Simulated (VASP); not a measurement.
Set up this calculation in VASP 6.6.1, as the native input.

```
Task                   : single point
Functional             : r2SCAN
Potentials or basis    : VASP PAW PBE potentials, release 64 (Pt, S, Te)
Cutoff                 : 520 eV
k mesh                 : 12 × 12 × 1
Occupations            : gaussian, width 0.01 eV
Spin                   : no spin polarisation
Dipole correction      : yes
Further INCAR settings : ALGO = Normal; EDIFF = 1e-07; NBANDS = 18
```

TePtS, a slab with vacuum:

```xyz
3
Lattice="3.5847 0.0000 0.0000 -1.7924 3.1045 0.0000 0.0000 0.0000 30.1058" Properties=species:S:1:pos:R:3 pbc="T T T"
Pt    0.0000    0.0000    9.0967
S     0.0000    2.0696   10.3814
Te    1.7924    1.0348    7.5219
```

This cell differs from its parent crystal: strain -5.0%.

One way to write it, as run:

POSCAR

```
TePtS
1.0
    3.5847196444      0.0000000000      0.0000000000
   -1.7923598222      3.1044582775      0.0000000000
    0.0000000000      0.0000000000     30.1057745008
Pt S Te
1 1 1
Direct
    0.0000000000      0.0000000000      0.3021588931
    0.3333333333      0.6666666667      0.3448301985
    0.6666666667      0.3333333333      0.2498488224
```

INCAR.step1

```
SYSTEM = TePtS
PREC = Accurate
ENCUT = 520
ISMEAR = 0
SIGMA = 0.01
LREAL = .False.
LASPH = .True.
NELM = 100
LDIPOL = .True.
IDIPOL = 3
DIPOL = 0.5 0.5 0.299
NBANDS = 18
GGA = PE
ALGO = Normal
EDIFF = 1E-4
LWAVE = .True.
LCHARG = .False.
```

INCAR.step2

```
SYSTEM = TePtS
PREC = Accurate
ENCUT = 520
EDIFF = 1E-7
ISMEAR = 0
SIGMA = 0.01
LREAL = .False.
LASPH = .True.
NELM = 100
ALGO = Normal
ISIF = 2
LWAVE = .False.
LCHARG = .False.
LDIPOL = .True.
IDIPOL = 3
DIPOL = 0.5 0.5 0.299
METAGGA = R2SCAN
LMIXTAU = .True.
NBANDS = 18
ISTART = 1
```

KPOINTS

```
regular mesh
0
Gamma
  12 12 1
  0 0 0
```

Potentials or basis: VASP PAW PBE potentials, release 64 (Pt, S, Te).

Run with:

```bash
$ cat potpaw_PBE.64/Pt/POTCAR potpaw_PBE.64/S/POTCAR potpaw_PBE.64/Te/POTCAR > POTCAR
$ cp INCAR.step1 INCAR
$ mpirun -np 1 vasp_std > vasp.out
$ cp INCAR.step2 INCAR
$ mpirun -np 1 vasp_std > vasp.out
```

It gave:

```
Largest force          : 0.014 eV/Å
Band gap on the k mesh : 0.57 eV (least direct gap 1.56 eV)
```

Caveat: the cell differs from its parent crystal (strain -5.0%); the PAW data sets were made with another functional, which shifts forces and pressure a little; spin-orbit coupling is left out, which moves the levels of the heavy elements.

It took 31 min on 1 thread of Intel Xeon 8259CL, on a shared host, peak memory 0.55 GiB.
